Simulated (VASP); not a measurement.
Ti8CO16 (a cell with a defect): single point with PBE

Ti8CO16 (a cell with a defect):

```
Ti O C
1.0
     4.64331    4.64331    0.00000
    -4.64331    4.64331    0.00000
     0.00000    0.00000    5.92773
Ti O C
8 16 1
Direct
  0.97773 0.51978 0.97464
  0.53996 0.04355 0.94709
  0.97138 0.02942 0.22069
  0.47212 0.52046 0.26216
  0.98046 0.49716 0.47306
  0.49697 0.96214 0.47989
  0.02246 0.98911 0.72170
  0.48223 0.46410 0.73507
  0.18023 0.45809 0.27588
  0.69054 0.98923 0.25489
  0.95231 0.21417 0.01242
  0.47609 0.74762 0.99933
  0.99439 0.80689 0.02273
  0.52230 0.31772 0.02687
  0.28561 0.96992 0.22219
  0.77615 0.53889 0.28564
  0.19391 0.47913 0.79887
  0.71306 0.97982 0.72587
  0.98456 0.19151 0.51523
  0.46255 0.69243 0.56858
  0.03608 0.78511 0.52975
  0.49002 0.29129 0.49923
  0.30646 0.04071 0.77503
  0.78204 0.51408 0.76391
  0.36981 0.78712 0.19032
```

- Program: VASP 6.6.1
- Task: single point
- Functional: PBE
- Potentials or basis: VASP PAW PBE potentials, release 64 (Ti_sv, O, C)
- Cutoff: 520 eV
- k mesh: 1 × 1 × 1
- Occupations: fermi-dirac, width 0.01 eV
- Spin: no spin polarisation
- Dipole correction: no
- Further INCAR settings: ALGO = Normal; EDIFF = 1e-06; NBANDS = 116

| Item | Value |
| --- | --- |
| Pressure | 11.8 GPa |
| Largest force | 0.377 eV/Å |

Forces in eV/Å, atoms in the order of the input:
```
Ti  -0.002  0.000  0.088
Ti   0.046 -0.089  0.065
Ti   0.101 -0.005  0.059
Ti   0.081  0.010 -0.061
Ti   0.024  0.009  0.115
Ti  -0.082  0.067  0.016
Ti  -0.079  0.022  0.085
Ti   0.017  0.012  0.101
O   -0.021  0.090 -0.089
O   -0.072  0.051 -0.035
O   -0.009  0.119 -0.082
O    0.234  0.071 -0.239
O   -0.075 -0.067 -0.047
O   -0.059 -0.079 -0.011
O   -0.193 -0.033  0.143
O   -0.017 -0.088 -0.061
O   -0.012  0.061 -0.099
O   -0.014  0.102 -0.051
O   -0.012  0.083 -0.067
O   -0.007  0.054  0.020
O   -0.032 -0.100 -0.065
O    0.008 -0.086 -0.080
O    0.016 -0.075  0.003
O    0.019 -0.097 -0.057
C    0.141 -0.031  0.348
```

Stress tensor (GPa, compression positive):
```
 6.67  1.04  3.11
 1.04 12.60 -4.98
 3.11 -4.98 15.98
```

Levels at points of the mesh, in eV from the Fermi level:
```tsv
k point	band 94	band 95	band 96	band 97	band 98	band 99	band 100	band 101	band 102	band 103
(0.00, 0.00, 0.00)	-3.02	-2.89	-2.41	-2.18	-0.32	0.41	0.55	0.83	0.98	1.02
```

Wall time 2.1 min on 1 thread of Intel(R) Xeon(R) Processor (Emerald Rapids) (shared host), peak memory 0.31 GiB.

Caveat: the k points lie up to 1.06 Å⁻¹ apart, too coarse for converged energies, forces and pressures.
